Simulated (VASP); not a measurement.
# Al (P6_3/mmc) in VASP: elastic constants with PBE+D3(BJ)

Aim: the elastic constants of Al with PBE+D3(BJ).

All numbers are computed with VASP 6.6.1; they aren't measurements. Logs are shortened: lines on timing, memory, paths and dates and some standing lists are left out, and cuts for length are marked.

### 1 The cell of the first run

The structure is hexagonal, space group P6_3/mmc (No. 194). Conventional cell: a = 2.696 Å, b = 2.696 Å, c = 4.420 Å, α = 90.00°, β = 90.00°, γ = 120.00°. Within 3.6 Å of Al (site symmetry -6m2) lie 12 Al at 2.70 Å.

This isn't the form of Al at room conditions, which is fcc.

### 2 Elastic constants, PBE+D3(BJ)

Input file INCAR:

```
PREC     = Accurate       # precision mode
ENCUT    = 600            # plane-wave cutoff, eV
EDIFF    = 1E-8           # SCF threshold, eV
ISMEAR   = -1             # smearing method
SIGMA    = 0.15           # smearing width, eV
LREAL    = F              # projectors in reciprocal space
LASPH    = T              # aspherical terms in the spheres
NELM     = 60             # most SCF steps
ALGO     = Normal         # electronic algorithm
ISIF     = 3              # what is computed and relaxed
LWAVE    = F              # write WAVECAR
LCHARG   = F              # write CHGCAR
GGA      = PE             # functional
IVDW     = 12             # dispersion correction
NBANDS   = 10             # bands
IBRION   = 6              # ionic algorithm
NFREE    = 2            
POTIM    = 0.015          # step
NSW      = 1              # ionic steps
```

Input file KPOINTS:

```
Automatic mesh
0
Gamma
  18 18 10
```

Input file POSCAR:

```
Al
1.0
    2.6964185667      0.0000000000      0.0000000000
   -1.3482092833      2.3351669780      0.0000000000
    0.0000000000      0.0000000000      4.4197490468
Al
2
Direct
    0.6666666667      0.3333333333      0.7500000000
    0.3333333333      0.6666666667      0.2500000000
```

Potentials or basis: VASP PAW PBE potentials, release 64 (Al).

Command:

```bash
$ cat potpaw_PBE.64/Al/POTCAR > POTCAR
$ mpirun -np 1 vasp_std > vasp.out
```

OUTCAR:

```text
PREC = Accurate
   ENCUT = 600
   EDIFF = 1E-8
   ISMEAR = -1
   LREAL = F
   LASPH = T
   NELM = 60
   ISIF = 3
   GGA = PE
   IVDW = 12
   IBRION = 6
   NFREE = 2
   POTIM = 0.015
   NSW = 1
 IVDW          = 12

 ion  position               nearest neighbor table
   1  0.667  0.333  0.750-   2 2.70   2 2.70   2 2.70   2 2.70   2 2.70   2 2.70
   2  0.333  0.667  0.250-   1 2.70   1 2.70   1 2.70   1 2.70   1 2.70   1 2.70

  LATTYP: Found a hexagonal cell.
 ALAT       =     2.6964185667
 C/A-ratio  =     1.6391183110

  Lattice vectors:

 A1 = (   2.6964185667,   0.0000000000,   0.0000000000)
 A2 = (  -1.3482092833,   2.3351669780,   0.0000000000)
 A3 = (   0.0000000000,   0.0000000000,   4.4197490468)

Analysis of symmetry for initial positions (statically):
=====================================================================
 Subroutine PRICEL returns:
 Original cell was already a primitive cell.

 Routine SETGRP: Setting up the symmetry group for a
 hexagonal supercell.

 Subroutine GETGRP returns: Found 24 space group operations
 (whereof 12 operations were pure point group operations)
 out of a pool of 24 trial point group operations.

The static configuration has the point symmetry D_3d.
 The point group associated with its full space group is D_6h.

Analysis of symmetry for dynamics (positions and initial velocities):
=====================================================================
 Subroutine PRICEL returns:
 Original cell was already a primitive cell.

 Routine SETGRP: Setting up the symmetry group for a
 hexagonal supercell.

 Subroutine GETGRP returns: Found 24 space group operations
 (whereof 12 operations were pure point group operations)
 out of a pool of 24 trial point group operations.

The dynamic configuration has the point symmetry D_3d.
 The point group associated with its full space group is D_6h.

 Subroutine INISYM returns: Found 24 space group operations
 (whereof 12 operations are pure point group operations),
 and found     1 'primitive' translations

----------------------------------------------------------------------------------------

                                     Primitive cell

  volume of cell :      27.8293

  direct lattice vectors                    reciprocal lattice vectors
     2.696418567  0.000000000  0.000000000     0.370862303  0.214117451  0.000000000
    -1.348209283  2.335166978  0.000000000     0.000000000  0.428234901  0.000000000
     0.000000000  0.000000000  4.419749047     0.000000000  0.000000000  0.226257190

  length of vectors
     2.696418567  2.696418567  4.419749047     0.428234901  0.428234901  0.226257190

  position of ions in fractional coordinates (direct lattice)
     0.666666667  0.333333333  0.750000000
     0.333333333  0.666666667  0.250000000

  ion indices of the primitive-cell ions
   primitive index   ion index
                 1           1
                 2           2

----------------------------------------------------------------------------------------

 KPOINTS: Automatic mesh

Automatic generation of k-mesh.
 Grid dimensions read from file:
 generate k-points for:   18   18   10

 Generating k-lattice:

  Cartesian coordinates                     Fractional coordinates (reciprocal lattice)
     0.020603461  0.011895414  0.000000000     0.055555556  0.000000000  0.000000000
     0.000000000  0.023790828  0.000000000     0.000000000  0.055555556  0.000000000
     0.000000000  0.000000000  0.022625719     0.000000000  0.000000000  0.100000000

  Length of vectors
     0.023790828  0.023790828  0.022625719

  Shift w.r.t. Gamma in fractional coordinates (k-lattice)
     0.000000000  0.000000000  0.000000000

 Subroutine IBZKPT returns following result:
 ===========================================

 Found    222 irreducible k-points:

 Following reciprocal coordinates:
            Coordinates               Weight
  0.000000  0.000000  0.000000      1.000000
  0.055556  0.000000  0.000000      6.000000
  0.111111  0.000000  0.000000      6.000000
  0.166667 -0.000000  0.000000      6.000000
  0.222222 -0.000000  0.000000      6.000000
  0.277778  0.000000  0.000000      6.000000
[... 16 lines left out ...]
  0.333333  0.111111  0.000000     12.000000
  0.388889  0.111111  0.000000     12.000000
[... 39 lines left out ...]
     AMIX_MAG =   1.60;   BMIX_MAG =  1.00
  volume/ion in A,a.u.               =      13.91        93.90
  Fermi-wavevector in a.u.,A,eV,Ry     =   0.981652  1.855054 13.111131  0.963641
  Thomas-Fermi vector in A             =   2.112675
   LORBIT       =      0    0 simple, 1 ext, 2 COOP (PROOUT), +10 PAW based schemes
   GGA     = PE    functional components
   LHFCALC =     F    Hartree Fock is set to
   AEXX    =    0.0000 exact exchange contribution
   IVDW    =    12    specifies the selected vdW correction
   LEPSILON=     F    determine dielectric tensor
   LRPA    =     F    only Hartree local field effects (RPA)
 finite differences with symmetry
 non-spin polarized calculation
  energy-cutoff  :      600.00
  volume of cell :       27.83
 maximum number of plane-waves:       966
 NGX is ok and might be reduce to    24

--------------------------------------- Ionic step        1  -------------------------------------------

 number of electron       6.0000000 magnetization

 Free energy of the ion-electron system (eV)
  ---------------------------------------------------
  ext. energy  EPLUGINS =         0.00000000
  ---------------------------------------------------
  free energy    TOTEN  =        -7.16869167 eV

  energy without entropy =       -7.11126976  energy(sigma->0) =       -7.13998072

------------------------ aborting loop because EDIFF is reached ----------------------------------------

 Edisp (eV)   -0.80324

 E8    (eV) :    -0.3602
[... 105 lines left out ...]
  FREE ENERGIE OF THE ION-ELECTRON SYSTEM (eV)
  ---------------------------------------------------
  free  energy   TOTEN  =        -7.9284093655 eV

  energy  without entropy=       -7.8718372520  energy(sigma->0) =       -7.90012331

 E-fermi :  10.0906     XC(G=0): -10.8894

 val. band max:       10.0886164179   @ k =   0.3333   0.2222   0.1000
 cond. band min:      10.1231161498   @ k =   0.3333   0.2778   0.5000
 fundamental gap:      0.0344997319
 Fermi energy:        10.0906405272

 k-point     1 :       0.0000    0.0000    0.0000
  band No.  band energies     occupation
      1      -2.4036      2.00000
      2       4.7994      2.00000
      3       5.5748      2.00000
      4      21.9630      0.00000
      5      21.9630      0.00000
      6      22.0587      0.00000
      7      22.0587      0.00000
      8      23.3064      0.00000
      9      25.8966      0.00000
     10      27.4033      0.00000
[... 287 lines left out ...]
 k-point    24 :       0.3889    0.1111    0.0000
  band No.  band energies     occupation
      1       3.0657      2.00000
      2       5.8595      2.00000
      3       9.9034      1.55400
      4      10.8244      0.01490
      5      12.5606      0.00000
      6      12.7495      0.00000
      7      15.1111      0.00000
      8      19.6984      0.00000
      9      21.0248      0.00000
     10      21.8555      0.00000

 [... further k-points ...]

[... ionic steps 4 to 14 ...]

--------------------------------------- Ionic step       15  -------------------------------------------

 number of electron       6.0000000 magnetization

------------------------ aborting loop because EDIFF is reached ----------------------------------------
[... 75 lines left out ...]
--------------------------------------- Ionic step       17  -------------------------------------------

 number of electron       6.0000000 magnetization

 Free energy of the ion-electron system (eV)
  ---------------------------------------------------
  ext. energy  EPLUGINS =         0.00000000
  ---------------------------------------------------
  free energy    TOTEN  =        -7.16769135 eV

  energy without entropy =       -7.11030079  energy(sigma->0) =       -7.13899607

 E-fermi :   9.9093     XC(G=0): -10.8315

 val. band max:        9.8925546328   @ k =   0.2778   0.1111   0.0000
 cond. band min:       9.9150094730   @ k =   0.2778   0.1111   0.3000
 fundamental gap:      0.0224548402
 Fermi energy:         9.9093316777

 k-point     1 :       0.0000    0.0000    0.0000
  band No.  band energies     occupation
      1      -2.4702      2.00000
      2       4.5838      2.00000
      3       5.2187      2.00000
      4      21.9046      0.00000
      5      21.9046      0.00000
      6      22.0126      0.00000
      7      22.0126      0.00000
      8      22.8566      0.00000
      9      25.7527      0.00000
     10      26.4256      0.00000
[... 332 lines left out ...]
  FREE ENERGIE OF THE ION-ELECTRON SYSTEM (eV)
  ---------------------------------------------------
  free  energy   TOTEN  =        -7.9709331110 eV

  energy  without entropy=       -7.9135425432  energy(sigma->0) =       -7.94223783

 INTERNAL STRAIN TENSORS FROM STRAINED CELLS
 ============================================

 INTERNAL STRAIN TENSOR FOR ION    1 for displacements in x,y,z  (eV/Angst):
          X           Y           Z          XY          YZ          ZX
  --------------------------------------------------------------------------------
  x     0.00000    -0.00000     0.00000     1.05819    -0.00000    -0.00000
  y     1.04304    -1.04039     0.00000    -0.00000    -0.00001    -0.00000
  z     0.00000     0.00000     0.00000     0.00000     0.00434     0.00000

 INTERNAL STRAIN TENSORS FROM DISPLACED ATOMS
 ============================================

 INTERNAL STRAIN TENSOR FOR ION    1 for displacements in x,y,z  (eV/Angst):
          X           Y           Z          XY          YZ          ZX
  --------------------------------------------------------------------------------
  x     0.00000    -0.00000     0.00000     1.03562     0.00000     0.00000
  y     1.03562    -1.03562     0.00000    -0.00000     0.00000     0.00000
  z     0.00000    -0.00000     0.00000     0.00000     0.00000     0.00000

 INTERNAL STRAIN TENSOR FOR ION    2 for displacements in x,y,z  (eV/Angst):
          X           Y           Z          XY          YZ          ZX
  --------------------------------------------------------------------------------
  x    -0.00000     0.00000    -0.00000    -1.03562     0.00000     0.00000
  y    -1.03562     1.03562     0.00000     0.00000     0.00000     0.00000
  z    -0.00000     0.00000    -0.00000    -0.00000     0.00000     0.00000

 Eigenvectors and eigenvalues of the dynamical matrix
 ----------------------------------------------------

   1 f  =   12.709091 THz    79.853572 2PiTHz  423.929636 cm-1    52.560552 meV
             X         Y         Z           dx          dy          dz
      1.348209  0.778389  3.314812    -0.000000    0.000000    0.707107
     -0.000000  1.556778  1.104937     0.000000   -0.000000   -0.707107
[... 16 lines left out ...]
   5 f  =    0.000000 THz     0.000000 2PiTHz    0.000001 cm-1     0.000000 meV
             X         Y         Z           dx          dy          dz
      1.348209  0.778389  3.314812    -0.320572    0.592633    0.214523
     -0.000000  1.556778  1.104937    -0.320572    0.592633    0.214523

   6 f/i=    0.000000 THz     0.000000 2PiTHz    0.000002 cm-1     0.000000 meV
             X         Y         Z           dx          dy          dz
      1.348209  0.778389  3.314812     0.629736    0.311034    0.081792
     -0.000000  1.556778  1.104937     0.629736    0.311034    0.081792

--------------------------------------------------------------------------------------------------------

 ELASTIC MODULI CONTR FROM IONIC RELAXATION (kBar)
 Direction    XX          YY          ZZ          XY          YZ          ZX
 --------------------------------------------------------------------------------
 XX         -32.4681     32.4681     -0.0000     -0.0000      0.0000      0.0000
 YY          32.4681    -32.4681     -0.0000     -0.0000      0.0000      0.0000
 ZZ          -0.0000      0.0000     -0.0000     -0.0000      0.0000      0.0000
 XY          -0.0000     -0.0000     -0.0000    -32.4681      0.0000      0.0000
 YZ           0.0000      0.0000      0.0000      0.0000      0.0000      0.0000
 ZX           0.0000      0.0000      0.0000      0.0000      0.0000      0.0000
 --------------------------------------------------------------------------------

 TOTAL ELASTIC MODULI (kBar)
 Direction    XX          YY          ZZ          XY          YZ          ZX
 --------------------------------------------------------------------------------
 XX        2044.8155    958.9070    869.0880      0.0000     -0.0000      0.0000
 YY         958.9070   2044.8155    869.0880      0.0000      0.0000      0.0000
 ZZ         869.0880    869.0880   2067.5115      0.0000     -0.0000      0.0000
 XY           0.0000      0.0000      0.0000    542.9542      0.0000      0.0000
 YZ           0.0000     -0.0000     -0.0000      0.0000    288.2274      0.0000
 ZX           0.0000      0.0000      0.0000      0.0000      0.0000    288.2274
 --------------------------------------------------------------------------------
```

Run time: 21 min. Hardware: 1 thread of Intel Xeon 6975P-C (Granite Rapids), shared host; peak memory 0.62 GiB.

Results:

| Property | Result |
| --- | --- |
| Voigt bulk modulus | 143 GPa |
| Highest phonon frequency at Γ | 424 cm⁻¹ |
| Dispersion energy per atom | -0.402 eV |

Phonon frequencies in cm⁻¹ (negative: imaginary):
| q point | frequencies |
| --- | --- |
| (0.000, 0.000, 0.000) | 0 0 0 196 196 424 |

Elastic tensor in Voigt notation (GPa, in the Cartesian axes of the cell as first typed):
```
219 111 102   0   0   0
111 219 102   0   0   0
102 102 222   0   0   0
  0   0   0  29   0   0
  0   0   0   0  29   0
  0   0   0   0   0  54
```

Clamped-ion elastic tensor (GPa):
```
223 108 102   0   0   0
108 223 102   0   0   0
102 102 222   0   0   0
  0   0   0  29   0   0
  0   0   0   0  29   0
  0   0   0   0   0  58
```

Pressure term: the cell is under a pressure of 15.0 GPa, the mean of the first three numbers on OUTCAR's first "in kB" line. By the convention of its IBRION = 6 tables, VASP leaves the pressure out of the nine constants of the upper-left block (C11, C12, …, C33). The slopes of stress against strain, which give the moduli and decide stability, include it. So 15.0 GPa was added to those nine, and the others, such as C44, are unchanged. That makes C11 219 GPa in place of 204, and the Voigt bulk modulus 143 GPa in place of 128. The table in the OUTCAR excerpt is as VASP printed it.

Caveat: the cell is under stress, which shifts elastic constants.
